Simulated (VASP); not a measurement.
# MoS2 in VASP: a series of runs, part 2 of 2

VASP 6.6.1. The steps go on from the part before.

## Step 3: Single point, r2SCAN (uniaxial x strain +3.0%)

Input file POSCAR:

```
MoS2
1.0
    3.2793860102      0.0000000000      0.0000000000
   -1.6396930051      2.7573122269      0.0000000000
    0.0000000000      0.0000000000     30.5725179208
Mo S
1 2
Direct
    0.3323016452      0.6646032904      0.2943820337
    0.6671825107      0.3343650215      0.3446650306
    0.6671825107      0.3343650215      0.2440990368
```

Input file INCAR.step1:

```
SYSTEM = MoS2
PREC     = Accurate       ! precision mode
ENCUT    = 520            ! plane-wave cutoff, eV
ISMEAR   = 0              ! smearing method
SIGMA    = 0.01           ! smearing width, eV
LREAL    = .FALSE.        ! projectors in reciprocal space
LASPH    = .TRUE.         ! aspherical terms in the spheres
NELM     = 100            ! most SCF steps
LDIPOL   = .TRUE.       
IDIPOL   = 3            
DIPOL    = 0.5 0.5 0.294
NBANDS   = 20             ! bands
GGA      = PE             ! functional
ALGO     = Normal         ! electronic algorithm
EDIFF    = 1E-4           ! SCF threshold, eV
LWAVE    = .TRUE.         ! write WAVECAR
LCHARG   = .FALSE.        ! write CHGCAR
```

Input file INCAR.step2:

```
SYSTEM = MoS2
PREC     = Accurate       ! precision mode
ENCUT    = 520            ! plane-wave cutoff, eV
EDIFF    = 1E-7           ! SCF threshold, eV
ISMEAR   = 0              ! smearing method
SIGMA    = 0.01           ! smearing width, eV
LREAL    = .FALSE.        ! projectors in reciprocal space
LASPH    = .TRUE.         ! aspherical terms in the spheres
NELM     = 100            ! most SCF steps
ALGO     = Normal         ! electronic algorithm
ISIF     = 2              ! what is computed and relaxed
LWAVE    = .FALSE.        ! write WAVECAR
LCHARG   = .TRUE.         ! write CHGCAR
LDIPOL   = .TRUE.       
IDIPOL   = 3            
DIPOL    = 0.5 0.5 0.294
METAGGA  = R2SCAN         ! meta-GGA
LMIXTAU  = .TRUE.       
LELF     = .TRUE.         ! ELF
LVHAR    = .TRUE.       
LVACPOTAV= .TRUE.       
NBANDS   = 20             ! bands
ISTART   = 1
```

Input file KPOINTS:

```
regular mesh
0
G
  12 12 1
  0 0 0
```

Potentials or basis: VASP PAW PBE potentials, release 64 (Mo_sv, S).

Started as:

```bash
$ cat potpaw_PBE.64/Mo_sv/POTCAR potpaw_PBE.64/S/POTCAR > POTCAR
$ cp INCAR.step1 INCAR
$ mpirun -np 1 vasp_std > vasp.out
$ cp INCAR.step2 INCAR
$ mpirun -np 1 vasp_std > vasp.out
```

OUTCAR:

```text
SYSTEM = MoS2
   PREC = Accurate
   ENCUT = 520
   EDIFF = 1E-7
   ISMEAR = 0
   LREAL = .FALSE.
   LASPH = .TRUE.
   NELM = 100
   ISIF = 2
   METAGGA = R2SCAN
   ISTART = 1

 ion  position               nearest neighbor table
   1  0.332  0.665  0.294-   2 2.40   3 2.40   2 2.43   3 2.43   2 2.43   3 2.43
   2  0.667  0.334  0.345-   1 2.40   1 2.43   1 2.43
   3  0.667  0.334  0.244-   1 2.40   1 2.43   1 2.43

  Warning from LATTYP: Monoclinic adjustment (A1->A3, A2->A1, A3->A2)!
  LATTYP: Found a base centered orthorhombic cell.
 ALAT       =     3.2793860102
 B/A-ratio  =     1.6816027258
 C/A-ratio  =     9.3226347328

  Lattice vectors:

 A1 = (   1.6396930051,  -2.7573122269,   0.0000000000)
 A2 = (   1.6396930051,   2.7573122269,   0.0000000000)
 A3 = (   0.0000000000,   0.0000000000,  30.5725179208)

Analysis of symmetry for initial positions (statically):
=====================================================================
 Subroutine PRICEL returns:
 Original cell was already a primitive cell.

 Routine SETGRP: Setting up the symmetry group for a
 base centered orthorhombic supercell.

 Subroutine GETGRP returns: Found  4 space group operations
 (whereof  2 operations were pure point group operations)
 out of a pool of  8 trial point group operations.

The static configuration has the point symmetry C_1h.
 The point group associated with its full space group is C_2v.

Analysis of symmetry for dynamics (positions and initial velocities):
=====================================================================
 Subroutine PRICEL returns:
 Original cell was already a primitive cell.

 Routine SETGRP: Setting up the symmetry group for a
 base centered orthorhombic supercell.

 Subroutine GETGRP returns: Found  4 space group operations
 (whereof  2 operations were pure point group operations)
 out of a pool of  8 trial point group operations.

The dynamic configuration has the point symmetry C_1h.
 The point group associated with its full space group is C_2v.

 Subroutine INISYM returns: Found  4 space group operations
 (whereof  2 operations are pure point group operations),
 and found     1 'primitive' translations

----------------------------------------------------------------------------------------

                                     Primitive cell

  volume of cell :     276.4456

  direct lattice vectors                    reciprocal lattice vectors
     3.279386010  0.000000000  0.000000000     0.304935130  0.181336011  0.000000000
    -1.639693005  2.757312227  0.000000000     0.000000000  0.362672022  0.000000000
     0.000000000  0.000000000 30.572517921     0.000000000  0.000000000  0.032709115

  length of vectors
     3.279386010  3.208015565 30.572517921     0.354779061  0.362672022  0.032709115

  position of ions in fractional coordinates (direct lattice)
     0.332301645  0.664603290  0.294382034
     0.667182511  0.334365021  0.344665031
     0.667182511  0.334365021  0.244099037

  ion indices of the primitive-cell ions
[... 27 lines left out ...]
 ===========================================

 Found     43 irreducible k-points:

 Following reciprocal coordinates:
            Coordinates               Weight
  0.000000  0.000000  0.000000      1.000000
  0.083333  0.000000  0.000000      4.000000
  0.166667  0.000000  0.000000      4.000000
  0.250000  0.000000  0.000000      4.000000
  0.333333  0.000000  0.000000      4.000000
  0.416667 -0.000000  0.000000      4.000000
[... 16 lines left out ...]
  0.333333  0.166667  0.000000      4.000000
  0.416667  0.166667  0.000000      4.000000
 [... further k-points ...]
   k-points           NKPTS =     43   k-points in BZ     NKDIM =     43   number of bands    NBANDS=     20
   number of dos      NEDOS =    301   number of ions     NIONS =      3
   total plane-waves  NPLWV = 138240
   dimension x,y,z NGX =    24 NGY =   24 NGZ =  240
   dimension x,y,z NGXF=    48 NGYF=   48 NGZF=  480
   ions per type =               1   2
   NGX,Y,Z   is equivalent  to a cutoff of  12.17, 12.44, 13.05 a.u.
   NGXF,Y,Z  is equivalent  to a cutoff of  24.33, 24.87, 26.10 a.u.
 SYSTEM =  MoS2
   PREC   = accura    normal or accurate (medium, high low for compatibility)
   ISTART =      1    job   : 0-new  1-cont  2-samecut
   ICHARG =      0    charge: 1-file 2-atom 10-const
   ISPIN  =      1    spin polarized calculation?
   LNONCOLLINEAR =      F non collinear calculations
   LSORBIT =      F    spin-orbit coupling
   LASPH  =      T    aspherical Exc in radial PAW
   ENCUT  =  520.0 eV  38.22 Ry    6.18 a.u.   6.10  5.96 56.84*2*pi/ulx,y,z
   NELM   =    100;   NELMIN=  2; NELMDL=  0     # of ELM steps
   EDIFF  = 0.1E-06   stopping-criterion for ELM
   LREAL  =      F    real-space projection
   EDIFFG = 0.1E-05   stopping-criterion for IOM
   NSW    =      0    number of steps for IOM
   IBRION =     -1    ionic relax: 0-MD 1-quasi-New 2-CG
   NFREE  =      0    steps in history (QN), initial steepest desc. (CG)
   ISIF   =      2    stress and relaxation
   ISYM   =      2    0-nonsym 1-usesym 2-fastsym
   POTIM  = 0.5000    time-step for ionic-motion
   TEBEG  =    0.0;   TEEND  =   0.0 temperature during run
   PSTRESS=    0.0 pullay stress
   NELECT =      26.0000    total number of electrons
   NUPDOWN=      -1.0000    fix difference up-down
   EMIN   =  10.00;   EMAX   =-10.00  energy-range for DOS
   EFERMI =   0.00;   METHOD = LEGACY
   ISMEAR =     0;   SIGMA  =   0.01  broadening in eV -4-tet -1-fermi 0-gaus
   EFERMI_NEDOS =   21; number of points for ismear=-14 and -15
   IALGO  =     38    algorithm
   IMIX   =      4    mixing-type and parameters
     AMIX     =   0.40;   BMIX     =  1.00
     AMIX_MAG =   1.60;   BMIX_MAG =  1.00
  volume/ion in A,a.u.               =      92.15       621.85
  Fermi-wavevector in a.u.,A,eV,Ry     =   0.744497  1.406895  7.541372  0.554275
  Thomas-Fermi vector in A             =   1.839862
   LORBIT       =      0    0 simple, 1 ext, 2 COOP (PROOUT), +10 PAW based schemes
   METAGGA = R2SCAN    functional components
   LHFCALC =     F    Hartree Fock is set to
   AEXX    =    0.0000 exact exchange contribution
   IVDW    =     0    specifies the selected vdW correction
   LEPSILON=     F    determine dielectric tensor
   LRPA    =     F    only Hartree local field effects (RPA)
 non-spin polarized calculation
 Gauss-broadening in eV      SIGMA  =   0.01
  energy-cutoff  :      520.00
  volume of cell :      276.45
 maximum number of plane-waves:      7522
   NGX = 13   NGY = 11   NGZ =113

 number of electron      26.0000001 magnetization

 dipolmoment           0.000000      0.000000      0.000000 electrons x Angstroem

 Free energy of the ion-electron system (eV)
  ---------------------------------------------------
  ext. energy  EPLUGINS =         0.00000000
  ---------------------------------------------------
  free energy    TOTEN  =       -44.96967419 eV

  energy without entropy =      -44.96967419  energy(sigma->0) =      -44.96967419

 E-fermi :  -3.3884     XC(G=0):  -2.4772

 val. band max:       -3.4814253673   @ k =   0.0000   0.0000   0.0000
 cond. band min:      -2.1418249750   @ k =   0.3333   0.3333   0.0000
 fundamental gap:      1.3396003923
 Fermi energy:        -3.3884121989

 k-point     1 :       0.0000    0.0000    0.0000
  band No.  band energies     occupation
      1     -66.5438      2.00000
      2     -39.9249      2.00000
      3     -39.7921      2.00000
      4     -39.7498      2.00000
      5     -18.3516      2.00000
      6     -16.9275      2.00000
[... 541 lines left out ...]
     19       5.9907      0.00000
     20       6.0472      0.00000

 [... further k-points ...]

------------------------ aborting loop because EDIFF is reached ----------------------------------------

 vacuum level on the upper side and lower side of the slab       (xc-potential included)        -0.003        -0.003

  FORCE on cell =-STRESS in cart. coord.  units (eV):
  Direction    XX          YY          ZZ          XY          YZ          ZX
  --------------------------------------------------------------------------------------
  -------------------------------------------------------------------------------------
  Total       -2.1190675     -0.6020850     -0.0036442      0.0000000      0.0000000      0.0000000
  in kB      -12.2813378     -3.4894639     -0.0211203      0.0000000      0.0000000      0.0000000
  external PRESSURE =      -5.2639740 kB  Pullay stress =       0.0000000 kB

 VOLUME and BASIS-vectors are now :
 -----------------------------------------------------------------------------
  energy-cutoff  :      520.00
  volume of cell :      276.45
      direct lattice vectors                 reciprocal lattice vectors
     3.279386010  0.000000000  0.000000000     0.304935130  0.181336011  0.000000000
    -1.639693005  2.757312227  0.000000000     0.000000000  0.362672022  0.000000000
     0.000000000  0.000000000 30.572517921     0.000000000  0.000000000  0.032709115

 POSITION                                       TOTAL-FORCE (eV/Angst)
 -----------------------------------------------------------------------------------
     -0.00000      1.83252      9.00000         0.000000      0.002447      0.000000
      1.63969      0.92195     10.53728         0.000000     -0.001223      0.004424
      1.63969      0.92195      7.46272         0.000000     -0.001223     -0.004424
 -----------------------------------------------------------------------------------
    total drift:                                0.000001     -0.000156     -0.000027

  FREE ENERGIE OF THE ION-ELECTRON SYSTEM (eV)
  ---------------------------------------------------
  free  energy   TOTEN  =       -44.9696741924 eV

  energy  without entropy=      -44.9696741924  energy(sigma->0) =      -44.96967419

 vacuum level on the upper side and lower side of the slab         2.501         2.501
```

Run time: 22 min. Hardware: 1 thread of Oxide Virtual Turin-like, shared host; peak memory 0.51 GiB.

Results:

| Item | Value |
| --- | --- |
| Free energy | -44.9697 eV |
| Largest force | 0.005 eV/Å |
| Band gap on the k mesh | 1.34 eV (least direct gap 1.60 eV) |
| Ionisation potential of the upper face | 5.98 eV |

Forces in eV/Å, atoms in the order of the input:
```
Mo   0.000  0.002  0.000
S    0.000 -0.001  0.004
S    0.000 -0.001 -0.004
```

Caveat: the cell differs from its parent crystal (uniaxial x strain +3.0%); the PAW data sets were made with another functional, which shifts forces and pressure a little.

## Step 4: Single point, r2SCAN (uniaxial x strain +4.0%)

Input file POSCAR:

```
MoS2
1.0
    3.3112247093      0.0000000000      0.0000000000
   -1.6556123546      2.7573122269      0.0000000000
    0.0000000000      0.0000000000     30.5725179208
Mo S
1 2
Direct
    0.3319788006      0.6639576013      0.2943820337
    0.6673439330      0.3346878660      0.3445093119
    0.6673439330      0.3346878660      0.2442547555
```

Input file INCAR.step1:

```
SYSTEM = MoS2
PREC = Accurate
ENCUT = 520
ISMEAR = 0
SIGMA = 0.01
LREAL = .False.
LASPH = .True.
NELM = 80
LDIPOL = .True.
IDIPOL = 3
DIPOL = 0.5 0.5 0.294
NBANDS = 20
GGA = PE
ALGO = Normal
EDIFF = 1E-4
LWAVE = .True.
LCHARG = .False.
```

Input file INCAR.step2:

```
SYSTEM = MoS2
PREC = Accurate
ENCUT = 520
EDIFF = 1E-7
ISMEAR = 0
SIGMA = 0.01
LREAL = .False.
LASPH = .True.
NELM = 80
ALGO = Normal
ISIF = 2
LWAVE = .False.
LCHARG = .False.
LDIPOL = .True.
IDIPOL = 3
DIPOL = 0.5 0.5 0.294
METAGGA = R2SCAN
LMIXTAU = .True.
NBANDS = 20
ISTART = 1
```

Input file KPOINTS:

```
regular mesh
0
Gamma
  12 12 1
  0 0 0
```

Started as:

```bash
$ cat potpaw_PBE.64/Mo_sv/POTCAR potpaw_PBE.64/S/POTCAR > POTCAR
$ cp INCAR.step1 INCAR
$ mpirun -np 1 vasp_std > vasp.out
$ cp INCAR.step2 INCAR
$ mpirun -np 1 vasp_std > vasp.out
```

It took 22 min on 1 thread of Oxide Virtual Turin-like, shared host; peak memory 0.53 GiB.

The run converged. Its results:

| Item | Value |
| --- | --- |
| Free energy | -44.9462 eV |
| Band gap on the k mesh | 1.23 eV (least direct gap 1.55 eV) |

Forces in eV/Å, atoms in the order of the input:
```
Mo   0.000  0.000  0.000
S    0.000  0.000  0.002
S    0.000  0.000 -0.002
```

Levels at points of the mesh, in eV from the valence-band top:
```tsv
k point	band 11	band 12	band 13	band 14	band 15	band 16
(0.00, 0.00, 0.00)	-2.00	-1.82	0.00	2.44	2.65	2.69
(0.50, 0.00, 0.00)	-2.09	-1.43	-0.91	1.86	2.44	3.88
(0.00, 0.50, 0.00)	-1.96	-1.77	-0.72	1.93	2.48	3.81
```

Caveat: the cell differs from its parent crystal (uniaxial x strain +4.0%); the PAW data sets were made with another functional, which shifts forces and pressure a little.

## Step 5: Summary

```tsv
cell	gap on the mesh (eV)
a = 3.248, b = 3.200, c = 30.573 Å, angles 90.0, 90.0, 120.5°, 3 atoms, uniaxial x strain +2.0%	1.45
a = 3.279, b = 3.208, c = 30.573 Å, angles 90.0, 90.0, 120.7°, 3 atoms, uniaxial x strain +3.0%	1.34
a = 3.311, b = 3.216, c = 30.573 Å, angles 90.0, 90.0, 121.0°, 3 atoms, uniaxial x strain +4.0%	1.23
```

Alike in all rows: task single point; level r2SCAN; potentials or basis VASP PAW PBE potentials, release 64 (Mo_sv, S); no spin polarisation; k mesh 12 × 12 × 1; cutoff (eV) 520; smearing gaussian 0.01 eV.

Caveats: the PAW data sets were made with another functional, which shifts forces and pressure a little.

Total energies depend on the potentials used, so only differences within one code and one set of settings carry meaning.
